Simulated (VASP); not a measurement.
BeH2:

```
CELL_PARAMETERS angstrom
-1.32140 1.80650 2.74015
1.32140 -1.80650 2.74015
1.32140 1.80650 -2.74015
ATOMIC_POSITIONS crystal
Be 0.46451 0.46451 0.00000
H 0.25964 0.75964 0.50000
H 0.02146 0.02146 0.00000
```

The cell was built from a structure type or drawn by symmetry, and may not be a known phase.

```yaml
Program: VASP 6.6.1
Task: relaxation of cell and atoms
Functional: PBE
Potentials_or_basis: VASP PAW PBE potentials, release 64 (Be, H)
Cutoff: 600 eV
k_mesh: 6 × 6 × 6
Occupations: gaussian, width 0.15 eV
Spin: no spin polarisation
```

At the start: pressure -18.8 GPa; volume 8.72 Å³/atom.

Q: Where does the relaxation end?

A: Over 21 steps the energy falls by 555.2 meV/atom and the volume is 6.40 Å³/atom (-26.6 %); space group Imm2 (No. 44, to 0.1 Å) before and after.

Step by step:
```
step  energy change (eV)  largest force (eV/Å)  pressure (GPa)  volume (Å³)
   1              0.0000                1.0193          -18.77        26.16
   2             -0.5447                0.6647          -13.49        22.46
   3             -0.7578                0.1112           -4.72        19.83
   4             -0.7679                0.3575           -0.77        19.05
   5             -0.7684                0.3065           -1.57        19.19
   6             -0.8647                0.2344           -0.70        18.56
   7             -1.1044                0.0368            3.31        16.83
   8             -0.9325                0.6711           31.85        13.05
   9             -1.1819                0.0899            9.82        15.31
  10             -1.3078                0.5985            6.08        15.92
  11             -1.2860                1.4439           -1.10        17.41
  12             -1.3715                1.0149            2.36        16.60
  13             -1.3790                1.1527            1.18        16.82
  14             -1.4450                1.1717           -0.29        17.31
  15             -1.4912                1.1678           -1.64        17.94
  16             -1.6082                0.6078            0.40        18.11
  17             -1.6351                0.2367            2.44        18.22
  18             -1.6493                0.1907            1.85        18.46
  19             -1.6635                0.0949            0.70        19.01
  20             -1.6638                0.0844            0.56        19.08
  21             -1.6656                0.0654            0.38        19.20
```

Final structure:
```cif
data_structure
_symmetry_space_group_name_H-M 'P 1'
_symmetry_Int_Tables_number 1
_cell_length_a 4.1103
_cell_length_b 4.1103
_cell_length_c 4.1103
_cell_angle_alpha 150.312
_cell_angle_beta 145.934
_cell_angle_gamma 45.803
_cell_volume 19.20
loop_
_atom_site_label
_atom_site_type_symbol
_atom_site_fract_x
_atom_site_fract_y
_atom_site_fract_z
_atom_site_occupancy
Be1 Be 0.42770 0.42770 0.00000 1
H1 H 0.28873 0.78873 0.50000 1
H2 H 0.02918 0.02918 0.00000 1
```

Caveat: the k points lie up to 0.52 Å⁻¹ apart in the final cell; the volume moved by over 15 % at a fixed basis, so the end points are rough; the relaxation stopped at a loose force limit of 0.08 eV/Å, so its end isn't a converged minimum.

The PBE cell relaxation behind this (3 atoms in its input) took 3.6 min on one MPI rank of Intel Xeon 8259CL. Launch command: `mpirun -np 1 vasp_std > vasp.out`. The host was shared, so the time is rough.
